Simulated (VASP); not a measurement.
# Si (P-3m1) in VASP: single point with PBEsol

Aim: the single point of Si with PBEsol.

Everything below comes from runs of VASP 6.6.1. Logs are shortened: lines on timing, memory, paths and dates and some standing lists are left out, and cuts for length are marked.

**1. The cell of the first run**

Symmetry: P-3m1, No. 164, trigonal system. Conventional cell: a = 3.716 Å, b = 3.716 Å, c = 4.844 Å, α = 90.00°, β = 90.00°, γ = 120.00°. Within 3.1 Å of Si (site symmetry 3m) lie 3 Si at 2.37 Å.

**2. Single point, PBEsol**

INCAR

```
SYSTEM = Si
PREC = Accurate
ENCUT = 500
EDIFF = 1E-6
ISMEAR = -1
SIGMA = 0.1
LREAL = .FALSE.
LASPH = .TRUE.
NELM = 120
ALGO = Normal
ISIF = 2
LWAVE = .FALSE.
LCHARG = .FALSE.
GGA = PS
NBANDS = 11
GGA_COMPAT = .FALSE.
```

KPOINTS

```
regular mesh
0
G
  7 7 5
  0 0 0
```

POSCAR

```
Si
1.0
    3.7161420000      0.0000000000      0.0000000000
   -1.8580710000      3.2182730000      0.0000000000
    0.0000000000      0.0000000000      4.8441600000
Si
2
Direct
    0.6666666667      0.3333333333      0.6035410000
    0.3333333333      0.6666666667      0.3964590000
```

Potentials or basis: VASP PAW PBE potentials, release 64 (Si).

Launch:

```
cat potpaw_PBE.64/Si/POTCAR > POTCAR
mpirun -np 1 vasp_std > vasp.out
```

OUTCAR:

```text
SYSTEM = Si
   PREC = Accurate
   ENCUT = 500
   EDIFF = 1E-6
   ISMEAR = -1
   LREAL = .FALSE.
   LASPH = .TRUE.
   NELM = 120
   ISIF = 2
   GGA = PS

 ion  position               nearest neighbor table
   1  0.667  0.333  0.604-   2 2.37   2 2.37   2 2.37
   2  0.333  0.667  0.396-   1 2.37   1 2.37   1 2.37

  LATTYP: Found a hexagonal cell.
 ALAT       =     3.7161420000
 C/A-ratio  =     1.3035454512

  Lattice vectors:

 A1 = (   3.7161420000,   0.0000000000,   0.0000000000)
 A2 = (  -1.8580710000,   3.2182730000,   0.0000000000)
 A3 = (   0.0000000000,   0.0000000000,   4.8441600000)

Analysis of symmetry for initial positions (statically):
=====================================================================
 Subroutine PRICEL returns:
 Original cell was already a primitive cell.

 Routine SETGRP: Setting up the symmetry group for a
 hexagonal supercell.

 Subroutine GETGRP returns: Found 12 space group operations
 (whereof 12 operations were pure point group operations)
 out of a pool of 24 trial point group operations.

The static configuration has the point symmetry D_3d.

Analysis of symmetry for dynamics (positions and initial velocities):
=====================================================================
 Subroutine PRICEL returns:
 Original cell was already a primitive cell.

 Routine SETGRP: Setting up the symmetry group for a
 hexagonal supercell.

 Subroutine GETGRP returns: Found 12 space group operations
 (whereof 12 operations were pure point group operations)
 out of a pool of 24 trial point group operations.

The dynamic configuration has the point symmetry D_3d.

 Subroutine INISYM returns: Found 12 space group operations
 (whereof 12 operations are pure point group operations),
 and found     1 'primitive' translations

----------------------------------------------------------------------------------------

                                     Primitive cell

  volume of cell :      57.9340

  direct lattice vectors                    reciprocal lattice vectors
     3.716142000  0.000000000  0.000000000     0.269096283  0.155362830  0.000000000
    -1.858071000  3.218273000  0.000000000     0.000000000  0.310725659  0.000000000
     0.000000000  0.000000000  4.844160000     0.000000000  0.000000000  0.206434139

  length of vectors
     3.716142000  3.716141674  4.844160000     0.310725632  0.310725659  0.206434139

  position of ions in fractional coordinates (direct lattice)
     0.666666667  0.333333333  0.603541000
     0.333333333  0.666666667  0.396459000

  ion indices of the primitive-cell ions
   primitive index   ion index
                 1           1
                 2           2

----------------------------------------------------------------------------------------

 KPOINTS: regular mesh

Automatic generation of k-mesh.
 Grid dimensions read from file:
 generate k-points for:    7    7    5

 Generating k-lattice:

  Cartesian coordinates                     Fractional coordinates (reciprocal lattice)
     0.038442326  0.022194690  0.000000000     0.142857143  0.000000000  0.000000000
     0.000000000  0.044389380  0.000000000     0.000000000  0.142857143  0.000000000
     0.000000000  0.000000000  0.041286828     0.000000000  0.000000000  0.200000000

  Length of vectors
     0.044389376  0.044389380  0.041286828

  Shift w.r.t. Gamma in fractional coordinates (k-lattice)
     0.000000000  0.000000000  0.000000000

 Subroutine IBZKPT returns following result:
 ===========================================

 Found     32 irreducible k-points:

 Following reciprocal coordinates:
            Coordinates               Weight
  0.000000  0.000000  0.000000      1.000000
  0.142857  0.000000  0.000000      6.000000
  0.285714  0.000000  0.000000      6.000000
  0.428571  0.000000  0.000000      6.000000
  0.142857  0.142857  0.000000      6.000000
  0.285714  0.142857  0.000000     12.000000
[... 16 lines left out ...]
  0.000000  0.142857  0.400000      6.000000
  0.285714  0.000000  0.400000      6.000000
 [... further k-points ...]
   k-points           NKPTS =     32   k-points in BZ     NKDIM =     32   number of bands    NBANDS=     11
   number of dos      NEDOS =    301   number of ions     NIONS =      2
   total plane-waves  NPLWV =  28224
   dimension x,y,z NGX =    28 NGY =   28 NGZ =   36
   dimension x,y,z NGXF=    56 NGYF=   56 NGZF=   72
   ions per type =               2
   NGX,Y,Z   is equivalent  to a cutoff of  12.53, 12.53, 12.35 a.u.
   NGXF,Y,Z  is equivalent  to a cutoff of  25.05, 25.05, 24.71 a.u.
 SYSTEM =  Si
   PREC   = accura    normal or accurate (medium, high low for compatibility)
   ISTART =      0    job   : 0-new  1-cont  2-samecut
   ICHARG =      2    charge: 1-file 2-atom 10-const
   ISPIN  =      1    spin polarized calculation?
   LNONCOLLINEAR =      F non collinear calculations
   LSORBIT =      F    spin-orbit coupling
   LASPH  =      T    aspherical Exc in radial PAW
   ENCUT  =  500.0 eV  36.75 Ry    6.06 a.u.   6.78  6.78  8.83*2*pi/ulx,y,z
   NELM   =    120;   NELMIN=  2; NELMDL= -5     # of ELM steps
   EDIFF  = 0.1E-05   stopping-criterion for ELM
   LREAL  =      F    real-space projection
   EDIFFG = 0.1E-04   stopping-criterion for IOM
   NSW    =      0    number of steps for IOM
   IBRION =     -1    ionic relax: 0-MD 1-quasi-New 2-CG
   NFREE  =      0    steps in history (QN), initial steepest desc. (CG)
   ISIF   =      2    stress and relaxation
   ISYM   =      2    0-nonsym 1-usesym 2-fastsym
   POTIM  = 0.5000    time-step for ionic-motion
   TEBEG  =    0.0;   TEEND  =   0.0 temperature during run
   PSTRESS=    0.0 pullay stress
   NELECT =       8.0000    total number of electrons
   NUPDOWN=      -1.0000    fix difference up-down
   EMIN   =  10.00;   EMAX   =-10.00  energy-range for DOS
   EFERMI =   0.00;   METHOD = LEGACY
   ISMEAR =    -1;   SIGMA  =   0.10  broadening in eV -4-tet -1-fermi 0-gaus
   EFERMI_NEDOS =   21; number of points for ismear=-14 and -15
   IALGO  =     38    algorithm
   IMIX   =      4    mixing-type and parameters
     AMIX     =   0.40;   BMIX     =  1.00
     AMIX_MAG =   1.60;   BMIX_MAG =  1.00
  volume/ion in A,a.u.               =      28.97       195.48
  Fermi-wavevector in a.u.,A,eV,Ry     =   0.846175  1.599039  9.741940  0.716012
  Thomas-Fermi vector in A             =   1.961481
   LORBIT       =      0    0 simple, 1 ext, 2 COOP (PROOUT), +10 PAW based schemes
   GGA     = PS    functional components
   LHFCALC =     F    Hartree Fock is set to
   AEXX    =    0.0000 exact exchange contribution
   IVDW    =     0    specifies the selected vdW correction
   LEPSILON=     F    determine dielectric tensor
   LRPA    =     F    only Hartree local field effects (RPA)
 non-spin polarized calculation
  energy-cutoff  :      500.00
  volume of cell :       57.93
 maximum number of plane-waves:      1488
 NGX is ok and might be reduce to    28
   NGX = 13   NGY = 13   NGZ = 17

 number of electron       8.0000000 magnetization

 Free energy of the ion-electron system (eV)
  ---------------------------------------------------
  ext. energy  EPLUGINS =         0.00000000
  ---------------------------------------------------
  free energy    TOTEN  =        -9.72995046 eV

  energy without entropy =       -9.69182366  energy(sigma->0) =       -9.71088706

 E-fermi :   2.4481     XC(G=0):  -8.0350

 val. band max:        2.4465818021   @ k =   0.0000   0.1429   0.4000
 cond. band min:       2.5455096367   @ k =   0.0000   0.0000   0.0000
 fundamental gap:      0.0989278346
 Fermi energy:         2.4480993844

 k-point     1 :       0.0000    0.0000    0.0000
  band No.  band energies     occupation
      1      -8.1576      2.00000
      2      -0.5891      2.00000
      3       2.5455      0.54813
      4       2.8587      0.03241
      5       2.8587      0.03241
      6       6.1023      0.00000
      7       6.5169      0.00000
      8       6.5169      0.00000
      9      11.4677      0.00000
     10      11.9181      0.00000
     11      11.9181      0.00000

 k-point     2 :       0.1429    0.0000    0.0000
  band No.  band energies     occupation
      1      -7.8962      2.00000
      2      -0.4945      2.00000
      3       1.3236      1.99997
      4       2.3717      1.36444
      5       2.7537      0.08995
      6       5.8070      0.00000
      7       7.3833      0.00000
      8       7.8383      0.00000
      9       9.7080      0.00000
     10      11.4585      0.00000
     11      11.9091      0.00000

 k-point     3 :       0.2857    0.0000    0.0000
  band No.  band energies     occupation
      1      -7.1300      2.00000
      2      -1.6263      2.00000
      3       0.6867      2.00000
      4       1.6418      1.99937
      5       3.2427      0.00071
      6       4.8954      0.00000
      7       7.3071      0.00000
      8       8.7647      0.00000
      9       9.6557      0.00000
     10      10.9408      0.00000
     11      11.4944      0.00000

 k-point     4 :       0.4286    0.0000    0.0000
  band No.  band energies     occupation
      1      -5.9972      2.00000
      2      -3.5622      2.00000
      3       1.2161      1.99999
      4       1.4843      1.99987
      5       3.2394      0.00073
      6       4.6050      0.00000
      7       6.2904      0.00000
      8       7.9078      0.00000
      9       9.0715      0.00000
     10      12.0782      0.00000
     11      13.0833      0.00000
[... 239 lines left out ...]
 k-point    22 :       0.1429    0.0000    0.4000
  band No.  band energies     occupation
      1      -7.7537      2.00000
      2      -1.7458      2.00000
      3       1.2985      1.99998
      4       2.4444      1.01830
      5       5.2223      0.00000
      6       5.9779      0.00000
      7       7.4058      0.00000
      8       7.9296      0.00000
      9       9.3407      0.00000
     10      10.5107      0.00000
     11      10.9133      0.00000

 k-point    23 :       0.0000    0.1429    0.4000
  band No.  band energies     occupation
      1      -7.7537      2.00000
      2      -1.7448      2.00000
      3       1.2948      1.99998
      4       2.4466      1.00759
      5       5.1580      0.00000
      6       6.0860      0.00000
      7       7.3721      0.00000
      8       7.9780      0.00000
      9       9.3814      0.00000
     10      10.4424      0.00000
     11      10.5815      0.00000

 k-point    24 :       0.2857    0.0000    0.4000
  band No.  band energies     occupation
      1      -6.9909      2.00000
      2      -1.7533      2.00000
      3      -0.3897      2.00000
      4       1.7235      1.99857
      5       4.1041      0.00000
      6       5.3163      0.00000
      7       7.8637      0.00000
      8       8.2846      0.00000
      9      10.9672      0.00000
     10      10.9937      0.00000
     11      11.1532      0.00000

 [... further k-points ...]
[... 5 lines left out ...]
  --------------------------------------------------------------------------------------
  -------------------------------------------------------------------------------------
  Total       -0.5447605     -0.5447603     -2.1339992      0.0000000      0.0000000     -0.0000000
  in kB      -15.0654634    -15.0654599    -59.0161919      0.0000000      0.0000000     -0.0000000
  external PRESSURE =     -29.7157051 kB  Pullay stress =       0.0000000 kB

 VOLUME and BASIS-vectors are now :
 -----------------------------------------------------------------------------
  energy-cutoff  :      500.00
  volume of cell :       57.93
      direct lattice vectors                 reciprocal lattice vectors
     3.716142000  0.000000000  0.000000000     0.269096283  0.155362830  0.000000000
    -1.858071000  3.218273000  0.000000000     0.000000000  0.310725659  0.000000000
     0.000000000  0.000000000  4.844160000     0.000000000  0.000000000  0.206434139

 POSITION                                       TOTAL-FORCE (eV/Angst)
 -----------------------------------------------------------------------------------
      1.85807      1.07276      2.92365        -0.000000     -0.000000     -1.257312
     -0.00000      2.14552      1.92051         0.000000      0.000000      1.257312
 -----------------------------------------------------------------------------------
    total drift:                                0.000000     -0.000000     -0.000000

  FREE ENERGIE OF THE ION-ELECTRON SYSTEM (eV)
  ---------------------------------------------------
  free  energy   TOTEN  =        -9.7299504567 eV

  energy  without entropy=       -9.6918236594  energy(sigma->0) =       -9.71088706
```

Run time: 27 s. Hardware: 1 thread of Intel Xeon 8259CL, shared host; peak memory 0.16 GiB.

Results:

```
Free energy            : -9.7300 eV
Pressure               : -3.0 GPa
Largest force          : 1.257 eV/Å
Band gap on the k mesh : zero (band 4 reaches 2.92 eV, above the bottom of band 5 at 2.21 eV)
```

Forces in eV/Å, atoms in the order of the input:
```
Si   0.000  0.000 -1.257
Si   0.000  0.000  1.257
```

Stress tensor (GPa, compression positive):
```
-1.51  0.00  0.00
 0.00 -1.51  0.00
 0.00  0.00 -5.90
```

Caveat: the PAW data sets were made with another functional, which shifts forces and pressure a little.
